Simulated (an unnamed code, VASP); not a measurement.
Two plane-wave programs on La2Zr2O

```xyz
5
Lattice="4.4517 0.0000 0.0000 -2.2258 3.8553 0.0000 0.0000 0.0000 6.2589" Properties=species:S:1:pos:R:3 pbc="T T T"
La    0.0000    2.5702    3.1295
La    2.2258    1.2851    3.1295
Zr    0.0000    0.0000    4.9366
Zr    0.0000    0.0000    1.3223
O     0.0000    0.0000    3.1295
```

Alike in both runs: task relaxation of cell and atoms; functional PBE; k mesh 6 × 6 × 4; occupations gaussian, width 0.1 eV; no spin polarisation.

|  | VASP | unnamed code |
| --- | --- | --- |
| version | VASP 6.6.1 | unnamed code |
| potentials or method | VASP PAW PBE potentials, release 64 (La, Zr_sv, O), cutoff 600 eV | scalar-relativistic, plane waves, PAW |
| valence electrons in the cell | 52 | 52 |

The unnamed code gave:

- gap on the k mesh at the Fermi level, each at its own relaxed structure (eV): none
- relaxed volume (Å³/atom): 30.39
- relaxed cell length with the largest relative difference (Å): 6.520

Q: Estimate VASP's values.

A: gap on the k mesh at the Fermi level, each at its own relaxed structure (eV): none; relaxed volume (Å³/atom): 30.42; relaxed cell length with the largest relative difference (Å): 6.514.

A gap of «none» marks a metal or a gap that the smearing closes.

Neither program's run includes spin-orbit coupling. Noted on VASP's run: the volume moved by over 15 %.

Run times:

|  | VASP | unnamed code |
| --- | --- | --- |
| wall time | not given | 97 s |
| run on | 1 core | 1 thread |
| processor | Intel Xeon 8259CL | Intel Xeon Platinum 8259CL (Skylake/Cascade Lake) |
| launch command | `mpirun -np 1 vasp_std > vasp.out` | `dft run input.yaml --threads 1 --pin off --max-ram 2560MiB --backend cpu --events-out ev --progress --plain --runs-dir out` |

Each time is that of a single run on a host shared with other jobs, which can slow it. The unnamed code's time covers its whole relaxation, of 13 steps. The unnamed code was a development build. These times show the scale of the cost.
